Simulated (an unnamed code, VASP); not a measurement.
Two plane-wave programs on La

File POSCAR:

```
La
1.0
    3.7700000000      0.0000000000      0.0000000000
   -1.8850000000      3.2649157723      0.0000000000
    0.0000000000      0.0000000000     12.1590000000
La
4
Direct
    0.6666666667      0.3333333333      0.2500000000
    0.3333333333      0.6666666667      0.7500000000
    0.0000000000      0.0000000000      0.5000000000
    0.0000000000      0.0000000000      0.0000000000
```

The input INCAR.step1:

```
SYSTEM = La
  PREC = Accurate
  ENCUT = 520
  ISMEAR = -1
  SIGMA = 0.05
  LREAL = .False.
  LASPH = .True.
  NELM = 60
  NBANDS = 30
  GGA = PE
  ALGO = Normal
  EDIFF = 1E-4
  LWAVE = .True.
  LCHARG = .False.
```

The input INCAR.step2:

```
SYSTEM = La
  PREC = Accurate
  ENCUT = 520
  EDIFF = 1E-6
  ISMEAR = -1
  SIGMA = 0.05
  LREAL = .False.
  LASPH = .True.
  NELM = 60
  ALGO = Normal
  ISIF = 2
  LWAVE = .False.
  LCHARG = .False.
  METAGGA = R2SCAN
  LMIXTAU = .True.
  NBANDS = 30
  ISTART = 1
```

File KPOINTS:

```
regular mesh
0
Gamma
  5 5 2
  0 0 0
```

File input.yaml:

```yaml
crystal:
  lattice:
    - [3.77, 0.0, 0.0]
    - [-1.885, 3.2649157723, 0.0]
    - [0.0, 0.0, 12.159]
  atoms:
    - { symbol: La, position: [0.6666666667, 0.3333333333, 0.25] }
    - { symbol: La, position: [0.3333333333, 0.6666666667, 0.75] }
    - { symbol: La, position: [0.0, 0.0, 0.5] }
    - { symbol: La, position: [0.0, 0.0, 0.0] }
hamiltonian:
  xc: r2scan
  pseudopotentials: { kind: paw }
kpoints:
  mp_grid: { grid: [5, 5, 2] }
scf:
  occupations: { method: fermi_dirac, width: 0.05 }
  n_extra_bands: 10
output:
  forces: true
  stress: true
  eigenvalues: true
  dos: { projected: true, de: 0.05, nscf_kmesh: { grid: [8, 8, 3] } }
```

Alike in both runs: functional r2SCAN; k mesh 5 × 5 × 2; occupations fermi-dirac, width 0.05 eV; no spin polarisation.

```csv
,VASP,unnamed code
version,VASP 6.6.1,unnamed code
potentials or method,"VASP PAW PBE potentials, release 64 (La)",unnamed-code PAW
plane-wave cutoff (eV),520,500
valence electrons in the cell,44,44
task,single point,projected density of states
```

|  | VASP | unnamed code | unnamed code less VASP |
| --- | --- | --- | --- |
| gap on the k mesh at the Fermi level (eV) | none | none | - |
| pressure (GPa) | 0.2 | 0.2 | -0.04 |
| traceless stress, the component that is largest in VASP (GPa) | -1.26 | -1.28 | -0.021 |

VASP's potentials were made for PBE, not for r2SCAN. A gap of «none» marks a metal or a gap that the smearing closes. The functional is the same, so the differences come from potentials, cutoffs and numerics.

The k mesh is coarse, so the values compare programs but aren't converged. Spin-orbit coupling is off throughout. Noted on the unnamed code's run: the magnetic or orbital state may not be the lowest.

How long it took:

|  | VASP | unnamed code |
| --- | --- | --- |
| wall time | not given | 4.6 s |
| run on | 1 core | 2 threads |
| processor | Intel Xeon Platinum 8559C (Emerald Rapids) | Intel Xeon 6975P-C (Granite Rapids) |
| launch command | `mpirun -np 1 vasp_std > vasp.out` | `dft run input.yaml --threads 2 --pin off --max-ram 5632MiB --backend cpu --events-out ev --progress --plain --runs-dir out` |

Each run was timed once on a host shared with other jobs, which can slow it. A run may also have computed things that aren't shown. The unnamed code was a development build.
